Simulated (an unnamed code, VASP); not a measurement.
One calculation of W3N, two programs

```xyz
4
Lattice="2.8270 0.0000 0.0000 -1.4135 2.4483 0.0000 0.0000 0.0000 21.6494" Properties=species:S:1:pos:R:3 pbc="T T T"
W     1.4135    0.8161    4.0000
W     0.0000    1.6322    6.3248
W     0.0000    0.0000    8.6494
N     1.4135   -0.8161   12.7394
```

Alike in both runs: task single point; functional PBEsol; k mesh 12 × 12 × 1; occupations gaussian, width 0.1 eV; collinear spin.

```csv
,VASP,unnamed code
version,VASP 6.6.1,unnamed code
potentials or method,"VASP PAW PBE potentials, release 64 (W_sv, N)","scalar-relativistic, plane waves, PAW"
plane-wave cutoff (eV),520,420
valence electrons in the cell,47,47
```

```tsv
	VASP	unnamed code	unnamed code less VASP
gap on the k mesh at the Fermi level (eV)	none	none	-
rms of the force components (eV/Å)	0.046	0.038	-0.0077
net moment per atom (μB)	0.74	0.74	0.000
size of the moment on the site where the two differ most (μB)	1.95	2.70	+0.749
```

VASP's potentials were made for PBE, not for PBEsol. Site moments also hang on the region over which each program counts them. Atom by atom the forces differ by 0.012 eV/Å (rms over components). A gap of «none» marks a metal or a gap that the smearing closes.

Spin-orbit coupling is off throughout.

Time and hardware:

|  | VASP | unnamed code |
| --- | --- | --- |
| wall time | not given | 17 s |
| run on | 1 core | 1 thread |
| processor | virtual AMD Turin | Intel Xeon Platinum 8375C (Ice Lake) |
| launch command | `mpirun -np 1 vasp_std > vasp.out` | `dft run input.yaml --threads 1 --pin off --max-ram 3072MiB --backend cpu --events-out ev --progress --plain --runs-dir out` |

Each time is that of a single run on a host shared with other jobs, which can slow it. A time includes anything else that the run computed. The unnamed code was a development build.
